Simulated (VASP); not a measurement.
# SrO (R-3m) in VASP: a series of runs

The runs below take SrO through single point, with r2SCAN, HSE06.

Everything below comes from runs of VASP 6.6.1. Logs are shortened: lines on timing, memory, paths and dates and some standing lists are left out, and cuts for length are marked.

### Step 1. The cell of the first run

It takes space group R-3m (No. 166, trigonal). The conventional cell has a = 3.794 Å, b = 3.794 Å, c = 8.690 Å, α = 90.00°, β = 90.00°, γ = 120.00°. Within 3.8 Å of Sr (site symmetry -3m) lie 6 O at 2.63 Å and 12 Sr at 3.63 to 3.79 Å. Within 3.8 Å of O (site symmetry -3m) lie 6 Sr at 2.63 Å and 12 O at 3.63 to 3.79 Å.

### Step 2. Single point, r2SCAN, non-collinear spin, zero start, spin-orbit coupling (epitaxial 111 strain +4.0%)

The input, POSCAR:

```
SrO
1.0
   -0.1162875676      2.5668004513      2.5668004513
    2.5668004513     -0.1162875676      2.5668004513
    2.5668004513      2.5668004513     -0.1162875676
Sr O
1 1
Direct
    0.0000000000      0.0000000000      0.0000000000
    0.5000000000      0.5000000000      0.5000000000
```

The input, INCAR.step1:

```
PREC = Accurate
ENCUT = 520
ISMEAR = 0
SIGMA = 0.01
LREAL = False
LASPH = True
NELM = 150
MAGMOM = 0 0 0 0 0 0
LSORBIT = True
GGA_COMPAT = False
NBANDS = 28
GGA = PE
ALGO = Normal
EDIFF = 1E-4
LWAVE = True
LCHARG = False
```

The input, INCAR.step2:

```
PREC = Accurate
ENCUT = 520
EDIFF = 1E-6
ISMEAR = 0
SIGMA = 0.01
LREAL = False
LASPH = True
NELM = 150
ALGO = Normal
ISIF = 2
LWAVE = False
LCHARG = True
MAGMOM = 0 0 0 0 0 0
LORBIT = 11
LSORBIT = True
GGA_COMPAT = False
LORBMOM = True
METAGGA = R2SCAN
LMIXTAU = True
LVHAR = True
NBANDS = 28
ISTART = 1
```

The input, KPOINTS:

```
Automatic mesh
0
Gamma
  8 8 8
```

Potentials or basis: VASP PAW PBE potentials, release 64 (Sr_sv, O).

Run with:

```bash
cat potpaw_PBE.64/Sr_sv/POTCAR potpaw_PBE.64/O/POTCAR > POTCAR
cp INCAR.step1 INCAR
mpirun -np 1 vasp_ncl > vasp.out
cp INCAR.step2 INCAR
mpirun -np 1 vasp_ncl > vasp.out
```

OUTCAR:

```text
PREC = Accurate
   ENCUT = 520
   EDIFF = 1E-6
   ISMEAR = 0
   LREAL = False
   LASPH = True
   NELM = 150
   ISIF = 2
   LORBIT = 11
   LSORBIT = True
   METAGGA = R2SCAN
   ISTART = 1

 ion  position               nearest neighbor table
   1  0.000  0.000  0.000-   2 2.63   2 2.63   2 2.63   2 2.63   2 2.63   2 2.63
   2  0.500  0.500  0.500-   1 2.63   1 2.63   1 2.63   1 2.63   1 2.63   1 2.63

  LATTYP: Found a trigonal (rhomboedric) cell.
 ALAT       =     3.6318661748
 COS(alpha) =     0.4542293649

  Lattice vectors:

 A1 = (  -0.1162875676,   2.5668004513,   2.5668004513)
 A2 = (   2.5668004513,  -0.1162875676,   2.5668004513)
 A3 = (   2.5668004513,   2.5668004513,  -0.1162875676)

Analysis of symmetry for initial positions (statically):
=====================================================================
 Subroutine PRICEL returns:
 Original cell was already a primitive cell.

 Routine SETGRP: Setting up the symmetry group for a
 trigonal (rhombohedral) supercell.

 Subroutine GETGRP returns: Found 12 space group operations
 (whereof 12 operations were pure point group operations)
 out of a pool of 12 trial point group operations.

The static configuration has the point symmetry D_3d.

Analysis of symmetry for dynamics (positions and initial velocities):
=====================================================================
 Subroutine PRICEL returns:
 Original cell was already a primitive cell.

 Routine SETGRP: Setting up the symmetry group for a
 trigonal (rhombohedral) supercell.

 Subroutine GETGRP returns: Found 12 space group operations
 (whereof 12 operations were pure point group operations)
 out of a pool of 12 trial point group operations.

The dynamic configuration has the point symmetry D_3d.

Analysis of structural, dynamic, and magnetic symmetry:
=====================================================================
 Subroutine PRICEL returns:
 Original cell was already a primitive cell.

 Routine SETGRP: Setting up the symmetry group for a
 trigonal (rhombohedral) supercell.

 Subroutine GETGRP returns: Found 12 space group operations
 (whereof 12 operations were pure point group operations)
 out of a pool of 12 trial point group operations.

The overall configuration has the point symmetry D_3d.

 Subroutine INISYM returns: Found 12 space group operations
 (whereof 12 operations are pure point group operations),
 and found     1 'primitive' translations

----------------------------------------------------------------------------------------

                                     Primitive cell

  volume of cell :      36.1194

  direct lattice vectors                    reciprocal lattice vectors
    -0.116287568  2.566800451  2.566800451    -0.182033302  0.190671579  0.190671579
     2.566800451 -0.116287568  2.566800451     0.190671579 -0.182033302  0.190671579
     2.566800451  2.566800451 -0.116287568     0.190671579  0.190671579 -0.182033302

  length of vectors
     3.631866175  3.631866175  3.631866175     0.325342012  0.325342012  0.325342012

  position of ions in fractional coordinates (direct lattice)
     0.000000000  0.000000000  0.000000000
     0.500000000  0.500000000  0.500000000

  ion indices of the primitive-cell ions
   primitive index   ion index
                 1           1
                 2           2

----------------------------------------------------------------------------------------

 KPOINTS: Automatic mesh

Automatic generation of k-mesh.
 Grid dimensions read from file:
 generate k-points for:    8    8    8

 Generating k-lattice:

  Cartesian coordinates                     Fractional coordinates (reciprocal lattice)
    -0.022754163  0.023833947  0.023833947     0.125000000  0.000000000 -0.000000000
[... 90 lines left out ...]
 Gauss-broadening in eV      SIGMA  =   0.01
  energy-cutoff  :      520.00
  volume of cell :       36.12
 maximum number of plane-waves:      1968
   NGX = 13   NGY = 13   NGZ = 13

 number of electron      16.0000004 magnetization      -0.0000000     -0.0000000     -0.0000000

 number of electron      16.0000004 magnetization       0.0000000     -0.0000000      0.0000000

 number of electron      16.0000004 magnetization      -0.0000000      0.0000000     -0.0000000

 Free energy of the ion-electron system (eV)
  ---------------------------------------------------
  ext. energy  EPLUGINS =         0.00000000
  ---------------------------------------------------
  free energy    TOTEN  =       -27.08406279 eV

  energy without entropy =      -27.08406279  energy(sigma->0) =      -27.08406279

 E-fermi :   1.3549     XC(G=0): -10.2791

 val. band max:        1.1876571964   @ k =   0.0000   0.0000   0.0000
 cond. band min:       4.8299073324   @ k =   0.5000   0.5000   0.0000
 fundamental gap:      3.6422501360
 Fermi energy:         1.3549212428

 k-point     1 :       0.0000    0.0000    0.0000
  band No.  band energies     occupation
      1     -32.6546      1.00000
      2     -32.6546      1.00000
      3     -14.8696      1.00000
      4     -14.8696      1.00000
      5     -14.4998      1.00000
      6     -14.4998      1.00000
[... 733 lines left out ...]
     27      11.9352      0.00000
     28      11.9352      0.00000

 [... further k-points ...]
[... 5 lines left out ...]
  --------------------------------------------------------------------------------------
  -------------------------------------------------------------------------------------
  Total       -0.8957285     -0.8957285     -0.8957285      0.4935495      0.4935495      0.4935495
  in kB      -39.7324999    -39.7324999    -39.7324999     21.8927462     21.8927462     21.8927462
  external PRESSURE =     -39.7324999 kB  Pullay stress =       0.0000000 kB

 VOLUME and BASIS-vectors are now :
 -----------------------------------------------------------------------------
  energy-cutoff  :      520.00
  volume of cell :       36.12
      direct lattice vectors                 reciprocal lattice vectors
    -0.116287568  2.566800451  2.566800451    -0.182033302  0.190671579  0.190671579
     2.566800451 -0.116287568  2.566800451     0.190671579 -0.182033302  0.190671579
     2.566800451  2.566800451 -0.116287568     0.190671579  0.190671579 -0.182033302

 POSITION                                       TOTAL-FORCE (eV/Angst)
 -----------------------------------------------------------------------------------
      0.00000      0.00000      0.00000        -0.000000      0.000000      0.000000
      2.50866      2.50866      2.50866         0.000000     -0.000000     -0.000000
 -----------------------------------------------------------------------------------
    total drift:                                0.000000      0.000000      0.000000

  FREE ENERGIE OF THE ION-ELECTRON SYSTEM (eV)
  ---------------------------------------------------
  free  energy   TOTEN  =       -27.0840627949 eV

  energy  without entropy=      -27.0840627949  energy(sigma->0) =      -27.08406279

 orbital moment (x)

 # of ion     p       d       tot
 ----------------------------------------
  1         0.000  -0.000   0.000
  2         0.000   0.000   0.000
 ----------------------------------------
            0.000  -0.000   0.000

 orbital moment (y)

 # of ion     p       d       tot
 ----------------------------------------
  1        -0.000  -0.000  -0.000
  2         0.000   0.000   0.000
 ----------------------------------------
           -0.000  -0.000  -0.000

 orbital moment (z)

 # of ion     p       d       tot
 ----------------------------------------
  1         0.000  -0.000  -0.000
  2        -0.000   0.000  -0.000
 ----------------------------------------
           -0.000  -0.000  -0.000

 Spin-Orbit-Coupling matrix elements

 Ion:    1  E_soc:     -0.1627927
 l=   1
     0.0000000    -0.0271098    -0.0271098
    -0.0271098     0.0000000    -0.0271098
    -0.0271098    -0.0271098     0.0000000
 l=   2
     0.0000000    -0.0000013     0.0000000    -0.0000013    -0.0000210
    -0.0000013     0.0000000    -0.0000157    -0.0000013    -0.0000052
     0.0000000    -0.0000157     0.0000000    -0.0000157     0.0000000
    -0.0000013    -0.0000013    -0.0000157     0.0000000    -0.0000052
    -0.0000210    -0.0000052     0.0000000    -0.0000052     0.0000000
 l=   3
     0.0000000     0.0000000     0.0000000     0.0000000     0.0000000     0.0000000     0.0000000
     0.0000000     0.0000000     0.0000000     0.0000000     0.0000000     0.0000000     0.0000000
     0.0000000     0.0000000     0.0000000     0.0000000     0.0000000     0.0000000     0.0000000
     0.0000000     0.0000000     0.0000000     0.0000000     0.0000000     0.0000000     0.0000000
     0.0000000     0.0000000     0.0000000     0.0000000     0.0000000     0.0000000     0.0000000
     0.0000000     0.0000000     0.0000000     0.0000000     0.0000000     0.0000000     0.0000000
     0.0000000     0.0000000     0.0000000     0.0000000     0.0000000     0.0000000     0.0000000

 Ion:    2  E_soc:     -0.0002827
 l=   1
     0.0000000    -0.0000471    -0.0000471
    -0.0000471     0.0000000    -0.0000471
    -0.0000471    -0.0000471     0.0000000
 l=   2
     0.0000000     0.0000000     0.0000000     0.0000000     0.0000000
     0.0000000     0.0000000     0.0000000     0.0000000     0.0000000
     0.0000000     0.0000000     0.0000000     0.0000000     0.0000000
     0.0000000     0.0000000     0.0000000     0.0000000     0.0000000
     0.0000000     0.0000000     0.0000000     0.0000000     0.0000000
 l=   3
     0.0000000     0.0000000     0.0000000     0.0000000     0.0000000     0.0000000     0.0000000
     0.0000000     0.0000000     0.0000000     0.0000000     0.0000000     0.0000000     0.0000000
     0.0000000     0.0000000     0.0000000     0.0000000     0.0000000     0.0000000     0.0000000
     0.0000000     0.0000000     0.0000000     0.0000000     0.0000000     0.0000000     0.0000000
     0.0000000     0.0000000     0.0000000     0.0000000     0.0000000     0.0000000     0.0000000
     0.0000000     0.0000000     0.0000000     0.0000000     0.0000000     0.0000000     0.0000000
     0.0000000     0.0000000     0.0000000     0.0000000     0.0000000     0.0000000     0.0000000

 total charge

# of ion       s       p       d       tot
------------------------------------------
    1        2.011   5.906   0.215   8.132
    2        1.553   3.425   0.000   4.978
--------------------------------------------------
tot          3.564   9.331   0.215  13.110

 magnetization (x)

# of ion       s       p       d       tot
------------------------------------------
    1       -0.000  -0.000   0.000  -0.000
    2        0.000   0.000   0.000   0.000
--------------------------------------------------
tot         -0.000  -0.000   0.000  -0.000

 magnetization (y)

# of ion       s       p       d       tot
------------------------------------------
    1        0.000   0.000   0.000   0.000
    2        0.000   0.000   0.000   0.000
--------------------------------------------------
tot          0.000   0.000   0.000   0.000

 magnetization (z)

# of ion       s       p       d       tot
------------------------------------------
    1        0.000   0.000   0.000   0.000
    2        0.000   0.000   0.000   0.000
--------------------------------------------------
tot          0.000   0.000   0.000   0.000
```

It took 6.3 min on 1 thread of Intel Xeon 6975P-C (Granite Rapids), shared host; peak memory 0.35 GiB.

Results:

```
Free energy                                           : -27.0841 eV
Pressure                                              : -4.0 GPa
Net moment                                            : 0.00 μB per cell
Valence electrons inside the program's atomic spheres : Sr 8.13; O 4.98
```

Moments on the atoms (μB; x, y, z):
```
Sr  0.00 0.00 0.00
O   0.00 0.00 0.00
```

Caveat: the cell differs from its parent crystal (epitaxial 111 strain +4.0%); the cell stands under tension; the PAW data sets were made with another functional, which shifts forces and pressure a little.

### Step 3. Single point, HSE06 (epitaxial 111 strain -4.0%)

The input, POSCAR:

```
SrO
1.0
    0.1150148237      2.5917114565      2.5917114565
    2.5917114565      0.1150148237      2.5917114565
    2.5917114565      2.5917114565      0.1150148237
Sr O
1 1
Direct
    0.0000000000      0.0000000000      0.0000000000
    0.5000000000      0.5000000000      0.5000000000
```

The input, INCAR.step1:

```
SYSTEM = SrO
  PREC = Accurate
  ENCUT = 520
  EDIFF = 1E-5
  ISMEAR = 0
  SIGMA = 0.01
  LREAL = .False.
  LASPH = .True.
  NELM = 100
  ALGO = Normal
  ISIF = 2
  LWAVE = .True.
  NBANDS = 15
  GGA = PE
```

The input, INCAR.step2:

```
SYSTEM = SrO
  PREC = Accurate
  ENCUT = 520
  EDIFF = 1E-6
  ISMEAR = 0
  SIGMA = 0.01
  LREAL = .False.
  LASPH = .True.
  NELM = 100
  ALGO = Normal
  ISIF = 2
  LWAVE = .False.
  LCHARG = .True.
  GGA = PE
  LHFCALC = .True.
  HFSCREEN = 0.2079
  PRECFOCK = Normal
  LELF = .True.
  LVHAR = .True.
  NBANDS = 15
  ISTART = 1
```

The input, KPOINTS:

```
regular mesh
0
Gamma
  6 6 6
  0 0 0
```

Potentials or basis: VASP PAW PBE potentials, release 64 (Sr_sv, O).

Run with:

```bash
cat potpaw_PBE.64/Sr_sv/POTCAR potpaw_PBE.64/O/POTCAR > POTCAR
cp INCAR.step1 INCAR
mpirun -np 1 vasp_std > vasp.out
cp INCAR.step2 INCAR
mpirun -np 1 vasp_std > vasp.out
```

It took 86 min on 1 thread of Oxide Virtual Turin-like, shared host; peak memory 0.25 GiB.

The run converged. Its results:

* Free energy: -14.1102 eV
* Pressure: 5.8 GPa
* Band gap on the k mesh: 4.63 eV (least direct gap 4.71 eV)

Stress tensor (GPa, compression positive):
```
 5.77 -2.90 -2.90
-2.90  5.77 -2.90
-2.90 -2.90  5.77
```

Levels at points of the mesh, in eV from the valence-band top:
| k point | band 6 | band 7 | band 8 | band 9 | band 10 | band 11 |
| --- | --- | --- | --- | --- | --- | --- |
| (0.00, 0.00, 0.00) | -0.15 | 0.00 | 0.00 | 5.68 | 7.41 | 8.16 |
| (0.50, 0.00, 0.00) | -2.44 | -1.59 | -1.25 | 8.29 | 10.36 | 10.70 |
| (0.50, 0.50, 0.00) | -0.49 | -0.17 | -0.07 | 4.63 | 9.79 | 12.18 |
| (0.50, 0.50, 0.50) | -2.40 | -1.12 | -1.12 | 8.16 | 10.22 | 10.57 |

Caveat: the cell differs from its parent crystal (epitaxial 111 strain -4.0%); the cell stands under pressure; the PAW data sets were made with another functional, which shifts forces and pressure a little.
